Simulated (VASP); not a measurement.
Wanted: the native input for a VASP 6.6.1 run.

```yaml
Task: single point
Functional: PBE
Potentials_or_basis: VASP PAW PBE potentials, release 64 (Fe_sv)
Cutoff: 690 eV
k_mesh: 14 × 14 × 14
Occupations: gaussian, width 0.1 eV
Spin: no spin polarisation
Dipole_correction: no
Further_INCAR_settings: ALGO = Normal; EDIFF = 1e-06; NBANDS = 23
```

The structure of Fe lies in POSCAR:

```
Fe
1.0
    0.0000000000      2.4365235877      2.4365235877
    2.4365235877      0.0000000000      2.4365235877
    2.4365235877      2.4365235877      0.0000000000
Fe
2
Direct
    0.0000000000      0.0000000000      0.0000000000
    0.2500000000      0.2500000000      0.2500000000
```

This isn't the form of Fe at room conditions, which is bcc.

These files were run (other wordings do the same):

INCAR

```
SYSTEM = Fe
ALGO = Normal
EDIFF = 1E-6
ENCUT = 690
GGA = PE
GGA_COMPAT = .False.
ISIF = 2
ISMEAR = 0
LASPH = .True.
LCHARG = .True.
LELF = .True.
LREAL = .False.
LVHAR = .True.
LWAVE = .False.
NBANDS = 23
NELM = 120
PREC = Accurate
SIGMA = 0.1
```

KPOINTS

```
k-points
0
Gamma
  14 14 14
  0 0 0
```

Potentials or basis: VASP PAW PBE potentials, release 64 (Fe_sv).

Command:

```sh
$ cat potpaw_PBE.64/Fe_sv/POTCAR > POTCAR
$ mpirun -np 1 vasp_std > vasp.out
```

It gave:

The pressure is -1.2 GPa and the band gap on the k mesh is zero (bands 16 and 17 overlap by 0.68 eV).

Caveat: the run has no spin polarisation.

Run time: 48 s on 1 thread of AMD EPYC 9R45 96-Core Processor (Zen 5), with other jobs on the host, peak memory 0.19 GiB.
